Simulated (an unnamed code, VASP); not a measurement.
One calculation of GaP, two programs

```
CELL_PARAMETERS angstrom
0.00000 2.72525 2.72525
2.72525 0.00000 2.72525
2.72525 2.72525 0.00000
ATOMIC_POSITIONS crystal
Ga 0.00000 0.00000 0.00000
P 0.75000 0.75000 0.75000
```

Alike in both runs: task single point; functional PBE; k mesh 8 × 8 × 8; no spin polarisation.

|  | VASP | unnamed code |
| --- | --- | --- |
| version | VASP 6.6.1 | unnamed code |
| potentials or method | VASP PAW PBE potentials, release 64 (Ga_d, P) | scalar-relativistic, plane waves, PAW |
| plane-wave cutoff (eV) | 500 | 420 |
| occupations | methfessel-paxton of order 1, width 0.01 eV | cold, width 0.01 eV |
| valence electrons in the cell | 18 | 18 |

```csv
,VASP,unnamed code,unnamed code less VASP
pressure (GPa),2.5,2.5,+0.03
```

Cost of the runs:

- unnamed code: 0.57 s of wall time on 4 threads of an Arm Neoverse V1, started by `dft run input.yaml --threads 4 --pin off --max-ram 8192MiB --backend cpu --events-out ev --progress --plain --runs-dir out`.

Each time is that of a single run on a shared host, so it is rough. A time includes anything else that the run computed. The unnamed code was a development build.
